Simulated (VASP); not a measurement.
# W3C (P4/mmm) in VASP: further runs

Runs on W3C. Level: PBE. Tasks: single point.

All numbers are computed with VASP 6.6.1; they aren't measurements. Logs are shortened: lines on timing, memory, paths and dates and some standing lists are left out, and cuts for length are marked.

## 1. The cell of the first run

It takes space group P4/mmm (No. 123, tetragonal). Conventional cell: a = 4.265 Å, b = 4.265 Å, c = 3.088 Å, α = 90.00°, β = 90.00°, γ = 90.00°. Within 3.5 Å of W (site symmetry mmm) lie 10 W at 2.63 to 3.09 Å and 4 C at 2.63 Å. W (site symmetry 4/mmm) has 10 W at 2.63 to 3.09 Å and 4 C at 3.02 Å within 3.5 Å. Within 3.5 Å of C (site symmetry 4/mmm) lie 12 W at 2.63 to 3.02 Å and 2 C at 3.09 Å.

## 2. Single point, PBE

The input, INCAR:

```
PREC = Accurate ; ENCUT = 520
EDIFF = 1E-7 ; ISMEAR = 0
SIGMA = 0.1 ; LREAL = False
LASPH = True ; NELM = 60
ALGO = Normal ; ISIF = 2
LWAVE = False ; LCHARG = False
GGA = PE ; NBANDS = 31
```

The input, KPOINTS:

```
Automatic mesh
0
Gamma
  6 6 6
```

The input, POSCAR:

```
W3C
1.0
    4.2654254442      0.0000000000      0.0000000000
    0.0000000000      4.2654254442      0.0000000000
    0.0000000000      0.0000000000      3.0883119004
W C
3 1
Direct
    0.0000000000      0.5000000000      0.5000000000
    0.5000000000      0.0000000000      0.5000000000
    0.5000000000      0.5000000000      0.0000000000
    0.0000000000      0.0000000000      0.0000000000
```

Potentials or basis: VASP PAW PBE potentials, release 64 (W_sv, C).

Launch:

```bash
$ cat potpaw_PBE.64/W_sv/POTCAR potpaw_PBE.64/C/POTCAR > POTCAR
$ mpirun -np 1 vasp_std > vasp.out
```

OUTCAR:

```text
PREC = Accurate
   ENCUT = 520
   EDIFF = 1E-7
   ISMEAR = 0
   LREAL = False
   LASPH = True
   NELM = 60
   ISIF = 2
   GGA = PE

 ion  position               nearest neighbor table
   1  0.000  0.500  0.500-   3 2.63   4 2.63   3 2.63   4 2.63   4 2.63   4 2.63   3 2.63   3 2.63
                             2 3.02   2 3.02   2 3.02   2 3.02
   2  0.500  0.000  0.500-   3 2.63   4 2.63   3 2.63   4 2.63   3 2.63   3 2.63   4 2.63   4 2.63
                             1 3.02   1 3.02   1 3.02   1 3.02
   3  0.500  0.500  0.000-   1 2.63   2 2.63   1 2.63   2 2.63   2 2.63   2 2.63   1 2.63   1 2.63

   4  0.000  0.000  0.000-   1 2.63   2 2.63   1 2.63   2 2.63   1 2.63   1 2.63   2 2.63   2 2.63

  LATTYP: Found a simple tetragonal cell.
 ALAT       =     4.2654254442
 C/A-ratio  =     0.7240337314

  Lattice vectors:

 A1 = (   4.2654254442,   0.0000000000,   0.0000000000)
 A2 = (   0.0000000000,   4.2654254442,   0.0000000000)
 A3 = (   0.0000000000,   0.0000000000,   3.0883119004)

Analysis of symmetry for initial positions (statically):
=====================================================================
 Subroutine PRICEL returns:
 Original cell was already a primitive cell.

 Routine SETGRP: Setting up the symmetry group for a
 simple tetragonal supercell.

 Subroutine GETGRP returns: Found 16 space group operations
 (whereof 16 operations were pure point group operations)
 out of a pool of 16 trial point group operations.

The static configuration has the point symmetry D_4h.

Analysis of symmetry for dynamics (positions and initial velocities):
=====================================================================
 Subroutine PRICEL returns:
 Original cell was already a primitive cell.

 Routine SETGRP: Setting up the symmetry group for a
 simple tetragonal supercell.

 Subroutine GETGRP returns: Found 16 space group operations
 (whereof 16 operations were pure point group operations)
 out of a pool of 16 trial point group operations.

The dynamic configuration has the point symmetry D_4h.

 Subroutine INISYM returns: Found 16 space group operations
 (whereof 16 operations are pure point group operations),
 and found     1 'primitive' translations

----------------------------------------------------------------------------------------

                                     Primitive cell

  volume of cell :      56.1883

  direct lattice vectors                    reciprocal lattice vectors
     4.265425444  0.000000000  0.000000000     0.234443202  0.000000000  0.000000000
     0.000000000  4.265425444  0.000000000     0.000000000  0.234443202  0.000000000
     0.000000000  0.000000000  3.088311900     0.000000000  0.000000000  0.323801492

  length of vectors
     4.265425444  4.265425444  3.088311900     0.234443202  0.234443202  0.323801492

  position of ions in fractional coordinates (direct lattice)
     0.000000000  0.500000000  0.500000000
     0.500000000  0.000000000  0.500000000
     0.500000000  0.500000000  0.000000000
     0.000000000  0.000000000  0.000000000

  ion indices of the primitive-cell ions
   primitive index   ion index
                 1           1
                 2           2
                 3           3
                 4           4

----------------------------------------------------------------------------------------

 KPOINTS: Automatic mesh

Automatic generation of k-mesh.
 Grid dimensions read from file:
 generate k-points for:    6    6    6

 Generating k-lattice:

  Cartesian coordinates                     Fractional coordinates (reciprocal lattice)
     0.039073867  0.000000000  0.000000000     0.166666667  0.000000000  0.000000000
     0.000000000  0.039073867  0.000000000     0.000000000  0.166666667  0.000000000
     0.000000000  0.000000000  0.053966915     0.000000000  0.000000000  0.166666667

  Length of vectors
     0.039073867  0.039073867  0.053966915

  Shift w.r.t. Gamma in fractional coordinates (k-lattice)
     0.000000000  0.000000000  0.000000000

 Subroutine IBZKPT returns following result:
 ===========================================

 Found     40 irreducible k-points:

 Following reciprocal coordinates:
            Coordinates               Weight
  0.000000  0.000000  0.000000      1.000000
  0.166667  0.000000  0.000000      4.000000
  0.333333  0.000000  0.000000      4.000000
  0.500000  0.000000  0.000000      2.000000
  0.166667  0.166667  0.000000      4.000000
  0.333333  0.166667  0.000000      8.000000
[... 16 lines left out ...]
  0.333333  0.000000  0.333333      8.000000
  0.500000  0.000000  0.333333      4.000000
 [... further k-points ...]
   k-points           NKPTS =     40   k-points in BZ     NKDIM =     40   number of bands    NBANDS=     31
   number of dos      NEDOS =    301   number of ions     NIONS =      4
   total plane-waves  NPLWV =  24576
   dimension x,y,z NGX =    32 NGY =   32 NGZ =   24
   dimension x,y,z NGXF=    64 NGYF=   64 NGZF=   48
   ions per type =               3   1
   NGX,Y,Z   is equivalent  to a cutoff of  12.47, 12.47, 12.92 a.u.
   NGXF,Y,Z  is equivalent  to a cutoff of  24.94, 24.94, 25.84 a.u.
 SYSTEM =  unknown system
   PREC   = accura    normal or accurate (medium, high low for compatibility)
   ISTART =      0    job   : 0-new  1-cont  2-samecut
   ICHARG =      2    charge: 1-file 2-atom 10-const
   ISPIN  =      1    spin polarized calculation?
   LNONCOLLINEAR =      F non collinear calculations
   LSORBIT =      F    spin-orbit coupling
   LASPH  =      T    aspherical Exc in radial PAW
   ENCUT  =  520.0 eV  38.22 Ry    6.18 a.u.   7.93  7.93  5.74*2*pi/ulx,y,z
   NELM   =     60;   NELMIN=  2; NELMDL= -5     # of ELM steps
   EDIFF  = 0.1E-06   stopping-criterion for ELM
   LREAL  =      F    real-space projection
   EDIFFG = 0.1E-05   stopping-criterion for IOM
   NSW    =      0    number of steps for IOM
   IBRION =     -1    ionic relax: 0-MD 1-quasi-New 2-CG
   NFREE  =      0    steps in history (QN), initial steepest desc. (CG)
   ISIF   =      2    stress and relaxation
   ISYM   =      2    0-nonsym 1-usesym 2-fastsym
   POTIM  = 0.5000    time-step for ionic-motion
   TEBEG  =    0.0;   TEEND  =   0.0 temperature during run
   PSTRESS=    0.0 pullay stress
   NELECT =      46.0000    total number of electrons
   NUPDOWN=      -1.0000    fix difference up-down
   EMIN   =  10.00;   EMAX   =-10.00  energy-range for DOS
   EFERMI =   0.00;   METHOD = LEGACY
   ISMEAR =     0;   SIGMA  =   0.10  broadening in eV -4-tet -1-fermi 0-gaus
   EFERMI_NEDOS =   21; number of points for ismear=-14 and -15
   IALGO  =     38    algorithm
   IMIX   =      4    mixing-type and parameters
     AMIX     =   0.40;   BMIX     =  1.00
     AMIX_MAG =   1.60;   BMIX_MAG =  1.00
  volume/ion in A,a.u.               =      14.05        94.79
  Fermi-wavevector in a.u.,A,eV,Ry     =   1.531483  2.894083 31.911647  2.345440
  Thomas-Fermi vector in A             =   2.638821
   LORBIT       =      0    0 simple, 1 ext, 2 COOP (PROOUT), +10 PAW based schemes
   GGA     = PE    functional components
   LHFCALC =     F    Hartree Fock is set to
   AEXX    =    0.0000 exact exchange contribution
   IVDW    =     0    specifies the selected vdW correction
   LEPSILON=     F    determine dielectric tensor
   LRPA    =     F    only Hartree local field effects (RPA)
 non-spin polarized calculation
 Gauss-broadening in eV      SIGMA  =   0.10
  energy-cutoff  :      520.00
  volume of cell :       56.19
 maximum number of plane-waves:      1528
 NGX is ok and might be reduce to    32

 number of electron      45.9999992 magnetization

 Free energy of the ion-electron system (eV)
  ---------------------------------------------------
  ext. energy  EPLUGINS =         0.00000000
  ---------------------------------------------------
  free energy    TOTEN  =       -42.88568610 eV

  energy without entropy =      -42.86681093  energy(sigma->0) =      -42.87624851

 E-fermi :  10.6617     XC(G=0): -13.3116

 val. band max:       10.6465053662   @ k =   0.3333   0.3333   0.1667
 cond. band min:      10.6717139437   @ k =   0.5000   0.0000   0.3333
 fundamental gap:      0.0252085775
 Fermi energy:        10.6617257431

 k-point     1 :       0.0000    0.0000    0.0000
  band No.  band energies     occupation
      1     -63.6613      2.00000
      2     -63.5764      2.00000
      3     -63.2486      2.00000
      4     -28.5271      2.00000
      5     -28.5271      2.00000
      6     -28.1041      2.00000
[... 23 lines left out ...]
     30      14.7889      0.00000
     31      16.2624      0.00000

 k-point     2 :       0.1667    0.0000    0.0000
  band No.  band energies     occupation
      1     -63.6536      2.00000
      2     -63.5789      2.00000
      3     -63.2541      2.00000
      4     -28.5121      2.00000
      5     -28.4338      2.00000
      6     -28.0742      2.00000
[... 23 lines left out ...]
     30      14.2495      0.00000
     31      15.3459      0.00000

 k-point     3 :       0.3333    0.0000    0.0000
  band No.  band energies     occupation
      1     -63.6352      2.00000
      2     -63.5864      2.00000
      3     -63.2655      2.00000
      4     -28.4797      2.00000
      5     -28.1819      2.00000
      6     -28.0039      2.00000
[... 23 lines left out ...]
     30      13.6788      0.00000
     31      14.0096      0.00000

 k-point     4 :       0.5000    0.0000    0.0000
  band No.  band energies     occupation
      1     -63.6220      2.00000
      2     -63.5938      2.00000
      3     -63.2714      2.00000
      4     -28.4620      2.00000
      5     -27.9592      2.00000
      6     -27.9543      2.00000
[... 635 lines left out ...]
     30      14.8180      0.00000
     31      14.8378      0.00000

 k-point    23 :       0.3333    0.0000    0.3333
  band No.  band energies     occupation
      1     -63.6014      2.00000
      2     -63.5763      2.00000
      3     -63.2812      2.00000
      4     -28.4174      2.00000
      5     -28.1651      2.00000
      6     -28.1108      2.00000
[... 23 lines left out ...]
     30      14.4678      0.00000
     31      14.9221      0.00000

 k-point    24 :       0.5000    0.0000    0.3333
  band No.  band energies     occupation
      1     -63.5918      2.00000
      2     -63.5842      2.00000
      3     -63.2829      2.00000
      4     -28.3963      2.00000
      5     -28.3063      2.00000
      6     -28.0850      2.00000
[... 23 lines left out ...]
     30      14.7448      0.00000
     31      14.9637      0.00000

 [... further k-points ...]

------------------------ aborting loop because EDIFF is reached ----------------------------------------

  FORCE on cell =-STRESS in cart. coord.  units (eV):
  Direction    XX          YY          ZZ          XY          YZ          ZX
  --------------------------------------------------------------------------------------
  -------------------------------------------------------------------------------------
  Total        0.2484181      0.2484181      0.3017784      0.0000000      0.0000000      0.0000000
  in kB        7.0835012      7.0835012      8.6050397      0.0000000      0.0000000      0.0000000
  external PRESSURE =       7.5906807 kB  Pullay stress =       0.0000000 kB

 VOLUME and BASIS-vectors are now :
 -----------------------------------------------------------------------------
  energy-cutoff  :      520.00
  volume of cell :       56.19
      direct lattice vectors                 reciprocal lattice vectors
     4.265425444  0.000000000  0.000000000     0.234443202  0.000000000  0.000000000
     0.000000000  4.265425444  0.000000000     0.000000000  0.234443202  0.000000000
     0.000000000  0.000000000  3.088311900     0.000000000  0.000000000  0.323801492

 POSITION                                       TOTAL-FORCE (eV/Angst)
 -----------------------------------------------------------------------------------
      0.00000      2.13271      1.54416         0.000000      0.000000      0.000000
      2.13271      0.00000      1.54416         0.000000      0.000000      0.000000
      2.13271      2.13271      0.00000         0.000000      0.000000      0.000000
      0.00000      0.00000      0.00000         0.000000      0.000000      0.000000
 -----------------------------------------------------------------------------------
    total drift:                                0.000000     -0.000000     -0.000000

  FREE ENERGIE OF THE ION-ELECTRON SYSTEM (eV)
  ---------------------------------------------------
  free  energy   TOTEN  =       -42.8856860975 eV

  energy  without entropy=      -42.8668109252  energy(sigma->0) =      -42.87624851
```

Run time: 21 s. Hardware: 1 thread of Intel Xeon 6975P-C (Granite Rapids), shared host; peak memory 0.19 GiB.

Results:

| Property | Result |
| --- | --- |
| Free energy | -42.8857 eV |
| Pressure | 0.8 GPa |
| Band gap on the k mesh | zero (bands 23 and 24 overlap by 1.83 eV) |

Levels at points of the mesh, in eV from the Fermi level:
```
           k point  band 19  band 20  band 21  band 22  band 23  band 24  band 25  band 26  band 27  band 28
(0.00, 0.00, 0.00)    -3.35    -2.82    -2.82     0.08     0.69     0.77     1.29     1.29     2.90     3.53
(0.50, 0.00, 0.00)    -2.68    -2.08    -1.80    -1.11     0.21     0.26     0.73     0.87     0.90     2.01
(0.50, 0.50, 0.00)    -2.68    -1.31    -1.00    -1.00    -0.63    -0.52    -0.43     0.23     0.23     1.42
(0.00, 0.00, 0.50)    -2.03    -2.03    -1.65    -0.95    -0.80    -0.80    -0.76     1.99     3.08     3.62
(0.50, 0.00, 0.50)    -3.12    -2.73    -1.86    -1.07     0.02     0.72     1.77     1.99     2.28     2.95
(0.50, 0.50, 0.50)    -2.81    -2.81    -1.09    -1.09    -0.93     0.21     1.43     2.97     3.37     3.37
```

Caveat: spin-orbit coupling is left out, which moves the levels of the heavy elements.

## 3. Single point, PBE

The input, INCAR:

```
SYSTEM = W3C
  PREC = Accurate
  ENCUT = 520
  EDIFF = 1E-6
  ISMEAR = 0
  SIGMA = 0.1
  LREAL = .FALSE.
  LASPH = .TRUE.
  NELM = 60
  ALGO = Normal
  ISIF = 2
  LWAVE = .FALSE.
  LCHARG = .FALSE.
  GGA = PE
  NBANDS = 31
```

The input, KPOINTS:

```
regular mesh
0
G
  12 12 16
  0 0 0
```

The input, POSCAR:

```
W3C
1.0
    4.2466015767      0.0000000000      0.0000000000
    0.0000000000      4.2466015767      0.0000000000
    0.0000000000      0.0000000000      3.1119762352
W C
3 1
Direct
    0.0000000000      0.5000000000      0.5000000000
    0.5000000000      0.0000000000      0.5000000000
    0.5000000000      0.5000000000      0.0000000000
    0.0000000000      0.0000000000      0.0000000000
```

Potentials or basis: VASP PAW PBE potentials, release 64 (W_sv, C).

Launch:

```bash
$ cat potpaw_PBE.64/W_sv/POTCAR potpaw_PBE.64/C/POTCAR > POTCAR
$ mpirun -np 1 vasp_std > vasp.out
```

Wall time 1.8 min (1 thread of Intel Xeon 6975P-C (Granite Rapids), shared host); peak memory 0.43 GiB.

It converged, with:

```
Free energy            : -42.8996 eV
Pressure               : 0.7 GPa
Band gap on the k mesh : zero (bands 23 and 24 overlap by 2.17 eV)
```

Levels at points of the mesh, in eV from the Fermi level:
| k point | band 20 | band 21 | band 22 | band 23 | band 24 | band 25 | band 26 | band 27 |
| --- | --- | --- | --- | --- | --- | --- | --- | --- |
| (0.00, 0.00, 0.00) | -2.80 | -2.80 | -0.02 | 0.74 | 0.83 | 1.27 | 1.27 | 2.85 |
| (0.50, 0.00, 0.00) | -2.20 | -1.76 | -1.06 | 0.16 | 0.33 | 0.69 | 0.86 | 0.91 |
| (0.50, 0.50, 0.00) | -1.25 | -0.94 | -0.94 | -0.71 | -0.49 | -0.38 | 0.17 | 0.17 |
| (0.00, 0.00, 0.50) | -1.97 | -1.68 | -0.91 | -0.75 | -0.72 | -0.72 | 2.07 | 2.93 |
| (0.50, 0.00, 0.50) | -2.74 | -1.80 | -1.06 | 0.04 | 0.79 | 1.82 | 2.04 | 2.32 |
| (0.50, 0.50, 0.50) | -2.85 | -1.08 | -1.08 | -0.89 | 0.31 | 1.42 | 2.82 | 3.24 |

Caveat: spin-orbit coupling is left out, which moves the levels of the heavy elements.

The gap in the log of VASP goes by the Fermi energy; the results here count the filled bands.